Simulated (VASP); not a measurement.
# NaAl2O3 (P6/mmm) in VASP: a series of runs

NaAl2O3 is run at these levels: PBE; tasks: single point.

Everything below comes from runs of VASP 6.6.1. Logs are shortened: lines on timing, memory, paths and dates and some standing lists are left out, and cuts for length are marked.

## Step 1: The cell of the first run

Symmetry: P6/mmm, No. 191, hexagonal system. The conventional cell has a = 4.237 Å, b = 4.237 Å, c = 8.138 Å, α = 90.00°, β = 90.00°, γ = 120.00°. Na (site symmetry 6/mmm) has 6 O at 2.12 Å and 2 Al at 2.68 Å within 2.8 Å. Within 3.5 Å of Al (site symmetry 6mm) lie 1 Na at 2.68 Å and 1 Al at 2.78 Å and 6 O at 3.41 Å. O (site symmetry mmm) has 2 Na at 2.12 Å and 4 O at 2.12 Å within 2.8 Å.

The cell was generated, and may not be a known phase.

## Step 2: Single point, PBE

Contents of INCAR:

```
SYSTEM = NaAl2O3
ALGO     = Normal         ! electronic algorithm
EDIFF    = 1E-6           ! SCF threshold, eV
ENCUT    = 600            ! plane-wave cutoff, eV
GGA      = PE             ! functional
GGA_COMPAT= .False.      
ISIF     = 2              ! what is computed and relaxed
ISMEAR   = 0              ! smearing method
LASPH    = .True.         ! aspherical terms in the spheres
LCHARG   = .False.        ! write CHGCAR
LREAL    = .False.        ! projectors in reciprocal space
LWAVE    = .False.        ! write WAVECAR
NBANDS   = 24             ! bands
NELM     = 120            ! most SCF steps
PREC     = Accurate       ! precision mode
SIGMA    = 0.2            ! smearing width, eV
```

Contents of KPOINTS:

```
k-points
0
Gamma
  5 5 2
  0 0 0
```

Contents of POSCAR:

```
NaAl2O3
1.0
    4.2372751391      0.0000000000      0.0000000000
   -2.1186375695      3.6695879133      0.0000000000
    0.0000000000      0.0000000000      8.1381297861
Na Al O
1 2 3
Direct
    0.0000000000      0.0000000000      0.5000000000
    0.0000000000      0.0000000000      0.8290460378
    0.0000000000      0.0000000000      0.1709539622
    0.4999975457      0.0000000000      0.5000000000
    0.0000000000      0.4999975457      0.5000000000
    0.5000024543      0.5000024543      0.5000000000
```

Potentials or basis: VASP PAW PBE potentials, release 64 (Na_pv, Al, O).

Command:

```
$ cat potpaw_PBE.64/Na_pv/POTCAR potpaw_PBE.64/Al/POTCAR potpaw_PBE.64/O/POTCAR > POTCAR
$ mpirun -np 1 vasp_std > vasp.out
```

OUTCAR:

```text
SYSTEM = NaAl2O3
   EDIFF = 1E-6
   ENCUT = 600
   GGA = PE
   ISIF = 2
   ISMEAR = 0
   LASPH = .True.
   LREAL = .False.
   NELM = 120
   PREC = Accurate

 ion  position               nearest neighbor table
   1  0.000  0.000  0.500-   5 2.12   4 2.12   6 2.12   5 2.12   4 2.12   6 2.12   3 2.68   2 2.68

   2  0.000  0.000  0.829-   1 2.68   3 2.78
   3  0.000  0.000  0.171-   1 2.68   2 2.78
   4  0.500  0.000  0.500-   1 2.12   1 2.12
   5  0.000  0.500  0.500-   1 2.12   1 2.12
   6  0.500  0.500  0.500-   1 2.12   1 2.12

  LATTYP: Found a hexagonal cell.
 ALAT       =     4.2372751391
 C/A-ratio  =     1.9206045203

  Lattice vectors:

 A1 = (   4.2372751391,   0.0000000000,   0.0000000000)
 A2 = (  -2.1186375695,   3.6695879133,   0.0000000000)
 A3 = (   0.0000000000,   0.0000000000,   8.1381297861)

Analysis of symmetry for initial positions (statically):
=====================================================================
 Subroutine PRICEL returns:
 Original cell was already a primitive cell.

 Routine SETGRP: Setting up the symmetry group for a
 hexagonal supercell.

 Subroutine GETGRP returns: Found 24 space group operations
 (whereof 24 operations were pure point group operations)
 out of a pool of 24 trial point group operations.

The static configuration has the point symmetry D_6h.

Analysis of symmetry for dynamics (positions and initial velocities):
=====================================================================
 Subroutine PRICEL returns:
 Original cell was already a primitive cell.

 Routine SETGRP: Setting up the symmetry group for a
 hexagonal supercell.

 Subroutine GETGRP returns: Found 24 space group operations
 (whereof 24 operations were pure point group operations)
 out of a pool of 24 trial point group operations.

The dynamic configuration has the point symmetry D_6h.

 Subroutine INISYM returns: Found 24 space group operations
 (whereof 24 operations are pure point group operations),
 and found     1 'primitive' translations

----------------------------------------------------------------------------------------

                                     Primitive cell

  volume of cell :     126.5402

  direct lattice vectors                    reciprocal lattice vectors
     4.237275139  0.000000000  0.000000000     0.236000724  0.136255081  0.000000000
    -2.118637570  3.669587913  0.000000000     0.000000000  0.272510163  0.000000000
     0.000000000  0.000000000  8.138129786     0.000000000  0.000000000  0.122878355

  length of vectors
     4.237275139  4.237275139  8.138129786     0.272510163  0.272510163  0.122878355

  position of ions in fractional coordinates (direct lattice)
     0.000000000  0.000000000  0.500000000
     0.000000000  0.000000000  0.829046038
     0.000000000  0.000000000  0.170953962
     0.499997546  0.000000000  0.500000000
     0.000000000  0.499997546  0.500000000
     0.500002454  0.500002454  0.500000000

  ion indices of the primitive-cell ions
   primitive index   ion index
                 1           1
                 2           2
                 3           3
                 4           4
                 5           5
                 6           6

----------------------------------------------------------------------------------------

 KPOINTS: k-points

Automatic generation of k-mesh.
 Grid dimensions read from file:
 generate k-points for:    5    5    2

 Generating k-lattice:

  Cartesian coordinates                     Fractional coordinates (reciprocal lattice)
     0.047200145  0.027251016  0.000000000     0.200000000  0.000000000  0.000000000
     0.000000000  0.054502033  0.000000000     0.000000000  0.200000000  0.000000000
     0.000000000  0.000000000  0.061439177     0.000000000  0.000000000  0.500000000

  Length of vectors
     0.054502033  0.054502033  0.061439177

  Shift w.r.t. Gamma in fractional coordinates (k-lattice)
     0.000000000  0.000000000  0.000000000

 Subroutine IBZKPT returns following result:
 ===========================================

 Found     10 irreducible k-points:

 Following reciprocal coordinates:
            Coordinates               Weight
  0.000000  0.000000  0.000000      1.000000
  0.200000  0.000000  0.000000      6.000000
  0.400000  0.000000  0.000000      6.000000
  0.200000  0.200000  0.000000      6.000000
  0.400000  0.200000  0.000000      6.000000
  0.000000  0.000000  0.500000      1.000000
  0.200000  0.000000  0.500000      6.000000
  0.400000  0.000000  0.500000      6.000000
  0.200000  0.200000  0.500000      6.000000
  0.400000  0.200000  0.500000      6.000000
   k-points           NKPTS =     10   k-points in BZ     NKDIM =     10   number of bands    NBANDS=     24
   number of dos      NEDOS =    301   number of ions     NIONS =      6
   total plane-waves  NPLWV =  90720
   dimension x,y,z NGX =    36 NGY =   36 NGZ =   70
   dimension x,y,z NGXF=    72 NGYF=   72 NGZF=  140
   ions per type =               1   2   3
   NGX,Y,Z   is equivalent  to a cutoff of  14.12, 14.12, 14.30 a.u.
   NGXF,Y,Z  is equivalent  to a cutoff of  28.25, 28.25, 28.60 a.u.
 SYSTEM =  NaAl2O3
   PREC   = accura    normal or accurate (medium, high low for compatibility)
   ISTART =      0    job   : 0-new  1-cont  2-samecut
   ICHARG =      2    charge: 1-file 2-atom 10-const
   ISPIN  =      1    spin polarized calculation?
   LNONCOLLINEAR =      F non collinear calculations
   LSORBIT =      F    spin-orbit coupling
   LASPH  =      T    aspherical Exc in radial PAW
   ENCUT  =  600.0 eV  44.10 Ry    6.64 a.u.   8.46  8.46 16.25*2*pi/ulx,y,z
   NELM   =    120;   NELMIN=  2; NELMDL= -5     # of ELM steps
   EDIFF  = 0.1E-05   stopping-criterion for ELM
   LREAL  =      F    real-space projection
   EDIFFG = 0.1E-04   stopping-criterion for IOM
   NSW    =      0    number of steps for IOM
   IBRION =     -1    ionic relax: 0-MD 1-quasi-New 2-CG
   NFREE  =      0    steps in history (QN), initial steepest desc. (CG)
   ISIF   =      2    stress and relaxation
   ISYM   =      2    0-nonsym 1-usesym 2-fastsym
   POTIM  = 0.5000    time-step for ionic-motion
   TEBEG  =    0.0;   TEEND  =   0.0 temperature during run
   PSTRESS=    0.0 pullay stress
   NELECT =      31.0000    total number of electrons
   NUPDOWN=      -1.0000    fix difference up-down
   EMIN   =  10.00;   EMAX   =-10.00  energy-range for DOS
   EFERMI =   0.00;   METHOD = LEGACY
   ISMEAR =     0;   SIGMA  =   0.20  broadening in eV -4-tet -1-fermi 0-gaus
   EFERMI_NEDOS =   21; number of points for ismear=-14 and -15
   IALGO  =     38    algorithm
   IMIX   =      4    mixing-type and parameters
     AMIX     =   0.40;   BMIX     =  1.00
     AMIX_MAG =   1.60;   BMIX_MAG =  1.00
  volume/ion in A,a.u.               =      21.09       142.32
  Fermi-wavevector in a.u.,A,eV,Ry     =   1.024360  1.935759 14.276771  1.049313
  Thomas-Fermi vector in A             =   2.158143
   LORBIT       =      0    0 simple, 1 ext, 2 COOP (PROOUT), +10 PAW based schemes
   GGA     = PE    functional components
   LHFCALC =     F    Hartree Fock is set to
   AEXX    =    0.0000 exact exchange contribution
   IVDW    =     0    specifies the selected vdW correction
   LEPSILON=     F    determine dielectric tensor
   LRPA    =     F    only Hartree local field effects (RPA)
 non-spin polarized calculation
 Gauss-broadening in eV      SIGMA  =   0.20
  energy-cutoff  :      600.00
  volume of cell :      126.54
 maximum number of plane-waves:      4275
 NGX is ok and might be reduce to    36

 number of electron      31.0000009 magnetization

 Free energy of the ion-electron system (eV)
  ---------------------------------------------------
  ext. energy  EPLUGINS =         0.00000000
  ---------------------------------------------------
  free energy    TOTEN  =       -18.01268639 eV

  energy without entropy =      -17.92452377  energy(sigma->0) =      -17.96860508

 E-fermi :   0.7829     XC(G=0):  -7.9677

 val. band max:        0.7682484991   @ k =   0.4000   0.2000   0.0000
 cond. band min:       0.8753107073   @ k =   0.2000   0.2000   0.0000
 fundamental gap:      0.1070622082
 Fermi energy:         0.7829384326

 k-point     1 :       0.0000    0.0000    0.0000
  band No.  band energies     occupation
      1     -20.4818      2.00000
      2     -20.2381      2.00000
      3     -20.2381      2.00000
      4     -17.6608      2.00000
      5     -14.2644      2.00000
      6     -14.2644      2.00000
[... 16 lines left out ...]
     23       6.2166      0.00000
     24       6.3159      0.00000

 k-point     2 :       0.2000    0.0000    0.0000
  band No.  band energies     occupation
      1     -20.4807      2.00000
      2     -20.3294      2.00000
      3     -20.2557      2.00000
      4     -17.3379      2.00000
      5     -14.6448      2.00000
      6     -14.2417      2.00000
[... 16 lines left out ...]
     23       6.5705      0.00000
     24       6.7336      0.00000

 k-point     3 :       0.4000    0.0000    0.0000
  band No.  band energies     occupation
      1     -20.4788      2.00000
      2     -20.4541      2.00000
      3     -20.2838      2.00000
      4     -16.5962      2.00000
      5     -15.4713      2.00000
      6     -14.2055      2.00000
[... 16 lines left out ...]
     23       5.8504      0.00000
     24       6.5273      0.00000
[... 136 lines left out ...]
 k-point     9 :       0.2000    0.2000    0.5000
  band No.  band energies     occupation
      1     -20.4792      2.00000
      2     -20.4114      2.00000
      3     -20.3002      2.00000
      4     -16.8093      2.00000
      5     -15.1797      2.00000
      6     -14.2813      2.00000
[... 16 lines left out ...]
     23       6.2224      0.00000
     24       7.8488      0.00000

 k-point    10 :       0.4000    0.2000    0.5000
  band No.  band energies     occupation
      1     -20.4782      2.00000
      2     -20.4431      2.00000
      3     -20.3401      2.00000
      4     -16.1944      2.00000
      5     -15.7714      2.00000
      6     -14.3345      2.00000
[... 16 lines left out ...]
     23       6.5988      0.00000
     24       7.7374      0.00000

------------------------ aborting loop because EDIFF is reached ----------------------------------------

  FORCE on cell =-STRESS in cart. coord.  units (eV):
  Direction    XX          YY          ZZ          XY          YZ          ZX
  --------------------------------------------------------------------------------------
  -------------------------------------------------------------------------------------
  Total        0.0534795      0.0534795      0.1927126      0.0000000      0.0000000     -0.0000000
  in kB        0.6771257      0.6771257      2.4400131      0.0000000      0.0000000     -0.0000000
  external PRESSURE =       1.2647548 kB  Pullay stress =       0.0000000 kB

 VOLUME and BASIS-vectors are now :
 -----------------------------------------------------------------------------
  energy-cutoff  :      600.00
  volume of cell :      126.54
      direct lattice vectors                 reciprocal lattice vectors
     4.237275139  0.000000000  0.000000000     0.236000724  0.136255081  0.000000000
    -2.118637570  3.669587913  0.000000000     0.000000000  0.272510163  0.000000000
     0.000000000  0.000000000  8.138129786     0.000000000  0.000000000  0.122878355

 POSITION                                       TOTAL-FORCE (eV/Angst)
 -----------------------------------------------------------------------------------
      0.00000      0.00000      4.06906        -0.000000      0.000000     -0.000000
      0.00000      0.00000      6.74688        -0.000000     -0.000000      0.014441
      0.00000      0.00000      1.39125        -0.000000      0.000000     -0.014441
      2.11863      0.00000      4.06906         0.000000      0.000000     -0.000000
     -1.05931      1.83478      4.06906        -0.000000      0.000000     -0.000000
      1.05932      1.83480      4.06906        -0.000000      0.000000     -0.000000
 -----------------------------------------------------------------------------------
    total drift:                               -0.000000     -0.000000     -0.000000

  FREE ENERGIE OF THE ION-ELECTRON SYSTEM (eV)
  ---------------------------------------------------
  free  energy   TOTEN  =       -18.0126863935 eV

  energy  without entropy=      -17.9245237688  energy(sigma->0) =      -17.96860508
```

It took 75 s on 1 thread of Intel Xeon 8481C, shared host; peak memory 0.29 GiB.

What came out:

```
Free energy            : -18.0127 eV
Pressure               : 0.1 GPa
Largest force          : 0.014 eV/Å
Band gap on the k mesh : zero (an odd number of electrons rules out a gap without spin polarisation)
```

Forces in eV/Å, atoms in the order of the input:
```
Na   0.000  0.000  0.000
Al   0.000  0.000  0.014
Al   0.000  0.000 -0.014
O    0.000  0.000  0.000
O    0.000  0.000  0.000
O    0.000  0.000  0.000
```

Stress tensor (GPa, compression positive):
```
0.07 0.00 0.00
0.00 0.07 0.00
0.00 0.00 0.24
```

Levels at points of the mesh, in eV from the Fermi level:
```csv
k point,band 13,band 14,band 15,band 16,band 17,band 18
"(0.00, 0.00, 0.00)",-0.23,-0.23,0.18,1.41,2.54,2.54
"(0.00, 0.00, 0.50)",-0.23,-0.23,1.37,1.41,2.54,2.54
```

Caveat: the k points lie up to 0.39 Å⁻¹ apart, too coarse for converged energies and pressures of a metal; an odd number of electrons without spin polarisation forces a metal; a magnetic or distorted state may lie lower.

## Step 3: Single point, PBE

This run uses another cell than the first one, of 20.27 Å³/atom.

Contents of INCAR:

```
SYSTEM = NaAl2O3
  ALGO = Normal
  EDIFF = 1E-6
  ENCUT = 600
  GGA = PE
  GGA_COMPAT = .False.
  ISIF = 2
  ISMEAR = 0
  LASPH = .True.
  LCHARG = .True.
  LELF = .True.
  LREAL = .False.
  LVHAR = .True.
  LWAVE = .False.
  NBANDS = 24
  NELM = 120
  PREC = Accurate
  SIGMA = 0.1
```

Contents of KPOINTS:

```
k-points
0
Gamma
  3 3 4
  0 0 0
```

Contents of POSCAR:

```
NaAl2O3
1.0
    5.9045712180      0.0000000000      0.0000000000
   -2.9522856090      5.1135086732      0.0000000000
    0.0000000000      0.0000000000      4.0272004016
Na Al O
1 2 3
Direct
    0.0000000000      0.0000000000      0.5000000000
    0.3333333333      0.6666666667      0.5000000000
    0.6666666667      0.3333333333      0.5000000000
    0.5000000000      0.0000000000      0.5000000000
    0.0000000000      0.5000000000      0.5000000000
    0.5000000000      0.5000000000      0.5000000000
```

Potentials or basis: VASP PAW PBE potentials, release 64 (Na_pv, Al, O).

Command:

```
$ cat potpaw_PBE.64/Na_pv/POTCAR potpaw_PBE.64/Al/POTCAR potpaw_PBE.64/O/POTCAR > POTCAR
$ mpirun -np 1 vasp_std > vasp.out
```

It took 30 s on 1 thread of Intel Xeon 8481C, shared host; peak memory 0.26 GiB.

It converged, with:

| Property | Result |
| --- | --- |
| Free energy | -36.0615 eV |
| Pressure | 0.1 GPa |
| Band gap on the k mesh | zero (an odd number of electrons rules out a gap without spin polarisation) |

Stress tensor (GPa, compression positive):
```
-0.29  0.00  0.00
 0.00 -0.29  0.00
 0.00  0.00  0.89
```

Levels at points of the mesh, in eV from the Fermi level:
```csv
k point,band 12,band 13,band 14,band 15,band 16,band 17,band 18,band 19
"(0.00, 0.00, 0.00)",-5.45,-4.63,-4.63,-3.98,-1.89,1.91,2.84,4.13
"(0.00, 0.00, 0.50)",-5.38,-4.98,-4.98,-3.96,0.75,1.23,1.40,4.31
```

Caveat: the k points lie up to 0.41 Å⁻¹ apart, too coarse for converged energies and pressures of a metal; an odd number of electrons without spin polarisation forces a metal; a magnetic or distorted state may lie lower.

The gap in the log of VASP goes by the Fermi energy; the results here count the filled bands.